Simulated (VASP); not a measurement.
# Cu in VASP: single point with PBEsol+D3(BJ)

Aim: the single point of Cu with PBEsol+D3(BJ).

Everything below comes from runs of VASP 6.6.1. Logs are shortened: lines on timing, memory, paths and dates and some standing lists are left out, and cuts for length are marked.

**1. The cell of the first run**

The cell holds a slab with vacuum, 4 atoms: a = 2.459 Å, b = 2.459 Å, c = 22.980 Å, α = 90.00°, β = 90.00°, γ = 120.00°.

**2. Single point, PBEsol+D3(BJ)**

INCAR

```
PREC = Accurate
ENCUT = 520
EDIFF = 1E-6
ISMEAR = 1
SIGMA = 0.1
LREAL = False
LASPH = True
NELM = 120
ALGO = Normal
ISIF = 2
LWAVE = False
LCHARG = False
LDIPOL = True
IDIPOL = 3
DIPOL = 0.5 0.5 0.437
GGA = PS
IVDW = 12
NBANDS = 30
GGA_COMPAT = False
NELMDL = -8
```

KPOINTS

```
regular mesh
0
Gamma
  15 15 1
```

POSCAR

```
Cu
1.0
    2.4585559957      0.0000000000      0.0000000000
   -1.2292779978      2.1291719489      0.0000000000
    0.0000000000      0.0000000000     22.9796200050
Cu
4
Direct
    0.0000000000      0.0000000000      0.3039108050
    0.6666666667      0.3333333333      0.3928420160
    0.3333333333      0.6666666667      0.4820778572
    1.0000000000      1.0000000000      0.5710203885
```

Potentials or basis: VASP PAW PBE potentials, release 64 (Cu).

Launch:

```bash
$ cat potpaw_PBE.64/Cu/POTCAR > POTCAR
$ mpirun -np 1 vasp_std > vasp.out
```

OUTCAR:

```text
PREC = Accurate
   ENCUT = 520
   EDIFF = 1E-6
   ISMEAR = 1
   LREAL = False
   LASPH = True
   NELM = 120
   ISIF = 2
   GGA = PS
   IVDW = 12
   NELMDL = -8
 IVDW          = 12

 ion  position               nearest neighbor table
   1  0.000  0.000  0.304-   2 2.49   2 2.49   2 2.49
   2  0.667  0.333  0.393-   1 2.49   1 2.49   1 2.49   3 2.49   3 2.49   3 2.49
   3  0.333  0.667  0.482-   4 2.49   4 2.49   4 2.49   2 2.49   2 2.49   2 2.49
   4  0.000  0.000  0.571-   3 2.49   3 2.49   3 2.49

  LATTYP: Found a hexagonal cell.
 ALAT       =     2.4585559957
 C/A-ratio  =     9.3467954544

  Lattice vectors:

 A1 = (   2.4585559957,   0.0000000000,   0.0000000000)
 A2 = (  -1.2292779978,   2.1291719489,   0.0000000000)
 A3 = (   0.0000000000,   0.0000000000,  22.9796200050)

Analysis of symmetry for initial positions (statically):
=====================================================================
 Subroutine PRICEL returns:
 Original cell was already a primitive cell.

 Routine SETGRP: Setting up the symmetry group for a
 hexagonal supercell.

 Subroutine GETGRP returns: Found  6 space group operations
 (whereof  6 operations were pure point group operations)
 out of a pool of 24 trial point group operations.

The static configuration has the point symmetry C_3v.

Analysis of symmetry for dynamics (positions and initial velocities):
=====================================================================
 Subroutine PRICEL returns:
 Original cell was already a primitive cell.

 Routine SETGRP: Setting up the symmetry group for a
 hexagonal supercell.

 Subroutine GETGRP returns: Found  6 space group operations
 (whereof  6 operations were pure point group operations)
 out of a pool of 24 trial point group operations.

The dynamic configuration has the point symmetry C_3v.

 Subroutine INISYM returns: Found  6 space group operations
 (whereof  6 operations are pure point group operations),
 and found     1 'primitive' translations

----------------------------------------------------------------------------------------

                                     Primitive cell

  volume of cell :     120.2912

  direct lattice vectors                    reciprocal lattice vectors
     2.458555996  0.000000000  0.000000000     0.406742820  0.234833077  0.000000000
    -1.229277998  2.129171949  0.000000000     0.000000000  0.469666154  0.000000000
     0.000000000  0.000000000 22.979620005     0.000000000  0.000000000  0.043516821

  length of vectors
[... 95 lines left out ...]
   TEBEG  =    0.0;   TEEND  =   0.0 temperature during run
   PSTRESS=    0.0 pullay stress
   NELECT =      44.0000    total number of electrons
   NUPDOWN=      -1.0000    fix difference up-down
   EMIN   =  10.00;   EMAX   =-10.00  energy-range for DOS
   EFERMI =   0.00;   METHOD = LEGACY
   ISMEAR =     1;   SIGMA  =   0.10  broadening in eV -4-tet -1-fermi 0-gaus
   EFERMI_NEDOS =   21; number of points for ismear=-14 and -15
   IALGO  =     38    algorithm
   IMIX   =      4    mixing-type and parameters
     AMIX     =   0.40;   BMIX     =  1.00
     AMIX_MAG =   1.60;   BMIX_MAG =  1.00
  volume/ion in A,a.u.               =      30.07       202.94
  Fermi-wavevector in a.u.,A,eV,Ry     =   1.170796  2.212483 18.650361  1.370763
  Thomas-Fermi vector in A             =   2.307249
   LORBIT       =      0    0 simple, 1 ext, 2 COOP (PROOUT), +10 PAW based schemes
   GGA     = PS    functional components
   LHFCALC =     F    Hartree Fock is set to
   AEXX    =    0.0000 exact exchange contribution
   IVDW    =    12    specifies the selected vdW correction
   LEPSILON=     F    determine dielectric tensor
   LRPA    =     F    only Hartree local field effects (RPA)
 non-spin polarized calculation
 Methfessel and Paxton  Order N= 1 SIGMA  =   0.10
  energy-cutoff  :      520.00
  volume of cell :      120.29
 maximum number of plane-waves:      3290
   NGX =  9   NGY =  9   NGZ = 85

 dipolmoment           0.000000      0.000000     -0.000001 electrons x Angstroem

 number of electron      44.0000023 magnetization

 dipolmoment           0.000000      0.000000      0.000002 electrons x Angstroem

 Free energy of the ion-electron system (eV)
  ---------------------------------------------------
  ext. energy  EPLUGINS =         0.00000000
  ---------------------------------------------------
  free energy    TOTEN  =       -16.09844022 eV

  energy without entropy =      -16.09634133  energy(sigma->0) =      -16.09774059

 E-fermi :  -0.0824     XC(G=0):  -5.6236

 val. band max:       -0.1001593973   @ k =   0.2667   0.2000   0.0000
 cond. band min:      -0.0804346258   @ k =   0.1333   0.0667   0.0000
 fundamental gap:      0.0197247715
 Fermi energy:        -0.0824232424

 k-point     1 :       0.0000    0.0000    0.0000
  band No.  band energies     occupation
      1      -9.7805      2.00000
      2      -8.3982      2.00000
      3      -6.6675      2.00000
      4      -5.8486      2.00000
      5      -3.6259      2.00000
      6      -3.4998      2.00000
[... 781 lines left out ...]
     29       9.0477      0.00000
     30       9.9362      0.00000

 [... further k-points ...]

------------------------ aborting loop because EDIFF is reached ----------------------------------------

 vacuum level on the upper side and lower side of the slab       (xc-potential included)        -0.166        -0.168

 Edisp (eV)   -1.58501

 E8    (eV) :    -1.0627

  FORCE on cell =-STRESS in cart. coord.  units (eV):
  Direction    XX          YY          ZZ          XY          YZ          ZX
  --------------------------------------------------------------------------------------
  -------------------------------------------------------------------------------------
  Total       0.12990     0.12990     0.14717     0.00000     0.00000     0.00000
  in kB       1.73017     1.73017     1.96016     0.00000     0.00000     0.00000
  external pressure =        1.81 kB  Pullay stress =        0.00 kB

 VOLUME and BASIS-vectors are now :
 -----------------------------------------------------------------------------
  energy-cutoff  :      520.00
  volume of cell :      120.29
      direct lattice vectors                 reciprocal lattice vectors
     2.458555996  0.000000000  0.000000000     0.406742820  0.234833077  0.000000000
    -1.229277998  2.129171949  0.000000000     0.000000000  0.469666154  0.000000000
     0.000000000  0.000000000 22.979620005     0.000000000  0.000000000  0.043516821

 POSITION                                       TOTAL-FORCE (eV/Angst)
 -----------------------------------------------------------------------------------
      0.00000      0.00000      6.98375        -0.000000      0.000000     -0.028935
      1.22928      0.70972      9.02736         0.000000      0.000000     -0.001907
     -0.00000      1.41945     11.07797         0.000000     -0.000000      0.003230
      0.00000      0.00000     13.12183        -0.000000      0.000000      0.027613
 -----------------------------------------------------------------------------------
    total drift:                               -0.000000     -0.000000      0.000669

  FREE ENERGIE OF THE ION-ELECTRON SYSTEM (eV)
  ---------------------------------------------------
  free  energy   TOTEN  =       -17.6834513579 eV

  energy  without entropy=      -17.6813524608  energy(sigma->0) =      -17.68275173

 vacuum level on the upper side and lower side of the slab         4.824         4.821
```

stdout:

```text
POSCAR found type information on POSCAR Cu
 POSCAR found :  1 types and       4 ions
 scaLAPACK will be used
 -----------------------------------------------------------------------------
|                                                                             |
|                                                                             |
|     You enforced a specific xc type in the INCAR file but a different       |
|     I HOPE YOU KNOW WHAT YOU ARE DOING!                                     |
|                                                                             |
 -----------------------------------------------------------------------------

 LDA part: xc-table for (Slater+PW92), standard interpolation
 POSCAR, INCAR and KPOINTS ok, starting setup
 FFT: planning ... GRIDC
 FFT: planning ... GRID_SOFT
 FFT: planning ... GRID
 WAVECAR not read
 entering main loop
```

Run time: 2.8 min. Hardware: 1 thread of Intel Xeon 8481C, shared host; peak memory 0.27 GiB.

What came out:

| Quantity | Value |
| --- | --- |
| Free energy | -17.6835 eV |
| Largest force | 0.029 eV/Å |
| Band gap on the k mesh | zero (bands 22 and 23 overlap by 5.75 eV) |
| Dispersion energy per atom | -0.396 eV |

Forces on the atoms (eV/Å):
```
Cu   0.000  0.000 -0.029
Cu   0.000  0.000 -0.002
Cu   0.000  0.000  0.003
Cu   0.000  0.000  0.028
```

Caveat: the PAW data sets were made with another functional, which shifts forces and pressure a little.
